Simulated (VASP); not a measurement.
# BAs (F-43m) in VASP: a series of runs

BAs is run at these levels: PBE; tasks: single point.

Program: VASP 6.6.1. These are calculated values, not measurements. Logs are shortened: lines on timing, memory, paths and dates and some standing lists are left out, and cuts for length are marked.

**1. The cell of the first run**

It takes space group F-43m (No. 216, cubic). Conventional cell: a = 4.949 Å, b = 4.949 Å, c = 4.949 Å, α = 90.00°, β = 90.00°, γ = 90.00°. B (site symmetry -43m) has 4 As at 2.14 Å within 2.8 Å. As (site symmetry -43m) has 4 B at 2.14 Å within 2.8 Å.

**2. Single point, PBE (15.15 Å³/atom)**

Input file INCAR:

```
  PREC = Accurate
  ENCUT = 500
  EDIFF = 1E-6
  ISMEAR = 0
  SIGMA = 0.02
  LREAL = False
  LASPH = True
  NELM = 120
  ALGO = Normal
  ISIF = 2
  LWAVE = False
  LCHARG = True
  GGA = PE
  LELF = True
  LVHAR = True
  NBANDS = 11
  GGA_COMPAT = False
```

Input file KPOINTS:

```
regular mesh
0
Gamma
  10 10 10
```

Input file POSCAR:

```
BAs
1.0
    0.0000000000      2.4746244548      2.4746244548
    2.4746244548      0.0000000000      2.4746244548
    2.4746244548      2.4746244548      0.0000000000
B As
1 1
Direct
    0.0000000000      0.0000000000      0.0000000000
    0.2500000000      0.2500000000      0.2500000000
```

Potentials or basis: VASP PAW PBE potentials, release 64 (B, As).

On the command line:

```console
> cat potpaw_PBE.64/B/POTCAR potpaw_PBE.64/As/POTCAR > POTCAR
> mpirun -np 1 vasp_std > vasp.out
```

OUTCAR:

```text
PREC = Accurate
   ENCUT = 500
   EDIFF = 1E-6
   ISMEAR = 0
   LREAL = False
   LASPH = True
   NELM = 120
   ISIF = 2
   GGA = PE

 ion  position               nearest neighbor table
   1  0.000  0.000  0.000-   2 2.14   2 2.14   2 2.14   2 2.14
   2  0.250  0.250  0.250-   1 2.14   1 2.14   1 2.14   1 2.14

  LATTYP: Found a face centered cubic cell.
 ALAT       =     4.9492489096

  Lattice vectors:

 A1 = (   0.0000000000,   2.4746244548,   2.4746244548)
 A2 = (   2.4746244548,   0.0000000000,   2.4746244548)
 A3 = (   2.4746244548,   2.4746244548,   0.0000000000)

Analysis of symmetry for initial positions (statically):
=====================================================================
 Subroutine PRICEL returns:
 Original cell was already a primitive cell.

 Routine SETGRP: Setting up the symmetry group for a
 face centered cubic supercell.

 Subroutine GETGRP returns: Found 24 space group operations
 (whereof 24 operations were pure point group operations)
 out of a pool of 48 trial point group operations.

The static configuration has the point symmetry T_d .

Analysis of symmetry for dynamics (positions and initial velocities):
=====================================================================
 Subroutine PRICEL returns:
 Original cell was already a primitive cell.

 Routine SETGRP: Setting up the symmetry group for a
 face centered cubic supercell.

 Subroutine GETGRP returns: Found 24 space group operations
 (whereof 24 operations were pure point group operations)
 out of a pool of 48 trial point group operations.

The dynamic configuration has the point symmetry T_d .

 Subroutine INISYM returns: Found 24 space group operations
 (whereof 24 operations are pure point group operations),
 and found     1 'primitive' translations

----------------------------------------------------------------------------------------

                                     Primitive cell

  volume of cell :      30.3080

  direct lattice vectors                    reciprocal lattice vectors
     0.000000000  2.474624455  2.474624455    -0.202050860  0.202050860  0.202050860
     2.474624455  0.000000000  2.474624455     0.202050860 -0.202050860  0.202050860
     2.474624455  2.474624455  0.000000000     0.202050860  0.202050860 -0.202050860

  length of vectors
     3.499647466  3.499647466  3.499647466     0.349962356  0.349962356  0.349962356

  position of ions in fractional coordinates (direct lattice)
     0.000000000  0.000000000  0.000000000
     0.250000000  0.250000000  0.250000000

  ion indices of the primitive-cell ions
   primitive index   ion index
                 1           1
                 2           2

----------------------------------------------------------------------------------------

 KPOINTS: regular mesh

Automatic generation of k-mesh.
 Grid dimensions read from file:
 generate k-points for:   10   10   10

 Generating k-lattice:

  Cartesian coordinates                     Fractional coordinates (reciprocal lattice)
    -0.020205086  0.020205086  0.020205086     0.100000000  0.000000000  0.000000000
     0.020205086 -0.020205086  0.020205086     0.000000000  0.100000000  0.000000000
     0.020205086  0.020205086 -0.020205086     0.000000000  0.000000000  0.100000000

  Length of vectors
     0.034996236  0.034996236  0.034996236

  Shift w.r.t. Gamma in fractional coordinates (k-lattice)
     0.000000000  0.000000000  0.000000000

 Subroutine IBZKPT returns following result:
 ===========================================

 Found     47 irreducible k-points:

 Following reciprocal coordinates:
            Coordinates               Weight
  0.000000  0.000000  0.000000      1.000000
  0.100000  0.000000  0.000000      8.000000
  0.200000  0.000000  0.000000      8.000000
  0.300000  0.000000  0.000000      8.000000
  0.400000  0.000000  0.000000      8.000000
  0.500000  0.000000  0.000000      4.000000
[... 16 lines left out ...]
  0.300000  0.300000  0.000000      6.000000
  0.400000  0.300000  0.000000     24.000000
 [... further k-points ...]
   k-points           NKPTS =     47   k-points in BZ     NKDIM =     47   number of bands    NBANDS=     11
   number of dos      NEDOS =    301   number of ions     NIONS =      2
   total plane-waves  NPLWV =  21952
   dimension x,y,z NGX =    28 NGY =   28 NGZ =   28
   dimension x,y,z NGXF=    56 NGYF=   56 NGZF=   56
   ions per type =               1   1
   NGX,Y,Z   is equivalent  to a cutoff of  13.30, 13.30, 13.30 a.u.
   NGXF,Y,Z  is equivalent  to a cutoff of  26.60, 26.60, 26.60 a.u.
 SYSTEM =  unknown system
   PREC   = accura    normal or accurate (medium, high low for compatibility)
   ISTART =      0    job   : 0-new  1-cont  2-samecut
   ICHARG =      2    charge: 1-file 2-atom 10-const
   ISPIN  =      1    spin polarized calculation?
   LNONCOLLINEAR =      F non collinear calculations
   LSORBIT =      F    spin-orbit coupling
   LASPH  =      T    aspherical Exc in radial PAW
   ENCUT  =  500.0 eV  36.75 Ry    6.06 a.u.   6.38  6.38  6.38*2*pi/ulx,y,z
   NELM   =    120;   NELMIN=  2; NELMDL= -5     # of ELM steps
   EDIFF  = 0.1E-05   stopping-criterion for ELM
   LREAL  =      F    real-space projection
   EDIFFG = 0.1E-04   stopping-criterion for IOM
   NSW    =      0    number of steps for IOM
   IBRION =     -1    ionic relax: 0-MD 1-quasi-New 2-CG
   NFREE  =      0    steps in history (QN), initial steepest desc. (CG)
   ISIF   =      2    stress and relaxation
   ISYM   =      2    0-nonsym 1-usesym 2-fastsym
   POTIM  = 0.5000    time-step for ionic-motion
   TEBEG  =    0.0;   TEEND  =   0.0 temperature during run
   PSTRESS=    0.0 pullay stress
   NELECT =       8.0000    total number of electrons
   NUPDOWN=      -1.0000    fix difference up-down
   EMIN   =  10.00;   EMAX   =-10.00  energy-range for DOS
   EFERMI =   0.00;   METHOD = LEGACY
   ISMEAR =     0;   SIGMA  =   0.02  broadening in eV -4-tet -1-fermi 0-gaus
   EFERMI_NEDOS =   21; number of points for ismear=-14 and -15
   IALGO  =     38    algorithm
   IMIX   =      4    mixing-type and parameters
     AMIX     =   0.40;   BMIX     =  1.00
     AMIX_MAG =   1.60;   BMIX_MAG =  1.00
  volume/ion in A,a.u.               =      15.15       102.26
  Fermi-wavevector in a.u.,A,eV,Ry     =   1.050152  1.984500 15.004769  1.102819
  Thomas-Fermi vector in A             =   2.185144
   LORBIT       =      0    0 simple, 1 ext, 2 COOP (PROOUT), +10 PAW based schemes
   GGA     = PE    functional components
   LHFCALC =     F    Hartree Fock is set to
   AEXX    =    0.0000 exact exchange contribution
   IVDW    =     0    specifies the selected vdW correction
   LEPSILON=     F    determine dielectric tensor
   LRPA    =     F    only Hartree local field effects (RPA)
 non-spin polarized calculation
 Gauss-broadening in eV      SIGMA  =   0.02
  energy-cutoff  :      500.00
  volume of cell :       30.31
 maximum number of plane-waves:       785
 NGX is ok and might be reduce to    28

 number of electron       8.0000001 magnetization

 Free energy of the ion-electron system (eV)
  ---------------------------------------------------
  ext. energy  EPLUGINS =         0.00000000
  ---------------------------------------------------
  free energy    TOTEN  =       -11.34178452 eV

  energy without entropy =      -11.34178452  energy(sigma->0) =      -11.34178452

 E-fermi :   5.0873     XC(G=0): -10.1294

 val. band max:        5.0052001258   @ k =   0.0000   0.0000   0.0000
 cond. band min:       6.2833497815   @ k =   0.4000   0.4000   0.0000
 fundamental gap:      1.2781496557
 Fermi energy:         5.0872593801

 k-point     1 :       0.0000    0.0000    0.0000
  band No.  band energies     occupation
      1      -9.4718      2.00000
      2       5.0052      2.00000
      3       5.0052      2.00000
      4       5.0052      2.00000
      5       8.1555      0.00000
      6       8.1555      0.00000
      7       8.1555      0.00000
      8       8.3871      0.00000
      9      14.1019      0.00000
     10      17.5397      0.00000
     11      17.5397      0.00000

 k-point     2 :       0.1000    0.0000    0.0000
  band No.  band energies     occupation
      1      -9.3235      2.00000
      2       3.6568      2.00000
      3       4.7394      2.00000
      4       4.7394      2.00000
      5       8.0104      0.00000
      6       8.5085      0.00000
      7       8.5085      0.00000
      8       9.5721      0.00000
      9      14.6775      0.00000
     10      16.5962      0.00000
     11      16.5962      0.00000

 k-point     3 :       0.2000    0.0000    0.0000
  band No.  band energies     occupation
      1      -8.8877      2.00000
      2       1.4594      2.00000
      3       4.2238      2.00000
      4       4.2238      2.00000
      5       7.6841      0.00000
      6       9.1681      0.00000
      7       9.1681      0.00000
      8      11.3471      0.00000
      9      15.6533      0.00000
     10      15.9274      0.00000
     11      15.9274      0.00000

 k-point     4 :       0.3000    0.0000    0.0000
  band No.  band energies     occupation
      1      -8.2045      2.00000
      2      -0.6326      2.00000
      3       3.7617      2.00000
      4       3.7617      2.00000
      5       7.3759      0.00000
      6       9.5864      0.00000
      7       9.5864      0.00000
      8      12.8211      0.00000
      9      15.7903      0.00000
     10      16.2810      0.00000
     11      16.2810      0.00000
[... 239 lines left out ...]
 k-point    22 :      -0.2000    0.2000    0.0000
  band No.  band energies     occupation
      1      -7.9683      2.00000
      2      -0.2043      2.00000
      3       1.3669      2.00000
      4       3.8387      2.00000
      5       8.5178      0.00000
      6       9.8475      0.00000
      7      10.5834      0.00000
      8      11.5092      0.00000
      9      14.7419      0.00000
     10      16.9639      0.00000
     11      18.1483      0.00000

 k-point    23 :       0.3000    0.3000    0.0000
  band No.  band energies     occupation
      1      -7.7523      2.00000
      2      -0.0691      2.00000
      3       2.1598      2.00000
      4       2.1598      2.00000
      5       6.4707      0.00000
      6       8.5656      0.00000
      7      12.8058      0.00000
      8      12.8058      0.00000
      9      15.1074      0.00000
     10      18.9221      0.00000
     11      19.5530      0.00000

 k-point    24 :       0.4000    0.3000    0.0000
  band No.  band energies     occupation
      1      -7.1133      2.00000
      2      -1.1786      2.00000
      3       1.4540      2.00000
      4       1.8898      2.00000
      5       6.7508      0.00000
      6       8.3375      0.00000
      7      13.1175      0.00000
      8      13.3915      0.00000
      9      16.1651      0.00000
     10      19.5345      0.00000
     11      20.2065      0.00000

 [... further k-points ...]

------------------------ aborting loop because EDIFF is reached ----------------------------------------

  FORCE on cell =-STRESS in cart. coord.  units (eV):
  Direction    XX          YY          ZZ          XY          YZ          ZX
  --------------------------------------------------------------------------------------
  -------------------------------------------------------------------------------------
  Total       -1.7153372     -1.7153372     -1.7153372      0.0000000      0.0000000      0.0000000
  in kB      -90.6780526    -90.6780526    -90.6780526      0.0000000      0.0000000      0.0000000
  external PRESSURE =     -90.6780526 kB  Pullay stress =       0.0000000 kB

 VOLUME and BASIS-vectors are now :
 -----------------------------------------------------------------------------
  energy-cutoff  :      500.00
  volume of cell :       30.31
      direct lattice vectors                 reciprocal lattice vectors
     0.000000000  2.474624455  2.474624455    -0.202050860  0.202050860  0.202050860
     2.474624455  0.000000000  2.474624455     0.202050860 -0.202050860  0.202050860
     2.474624455  2.474624455  0.000000000     0.202050860  0.202050860 -0.202050860

 POSITION                                       TOTAL-FORCE (eV/Angst)
 -----------------------------------------------------------------------------------
      0.00000      0.00000      0.00000        -0.000000     -0.000000      0.000000
      1.23731      1.23731      1.23731         0.000000      0.000000     -0.000000
 -----------------------------------------------------------------------------------
    total drift:                               -0.000000     -0.000000     -0.000000

  FREE ENERGIE OF THE ION-ELECTRON SYSTEM (eV)
  ---------------------------------------------------
  free  energy   TOTEN  =       -11.3417845152 eV

  energy  without entropy=      -11.3417845152  energy(sigma->0) =      -11.34178452
```

It took 29 s on 1 thread of Intel Xeon 8481C, shared host; peak memory 0.16 GiB.

What came out:

* Free energy: -11.3418 eV
* Pressure: -9.1 GPa
* Band gap on the k mesh: 1.28 eV (least direct gap 3.15 eV)

Caveat: the cell stands under tension. A k mesh can miss the band edges.

(Continued in part 2 of 2.)
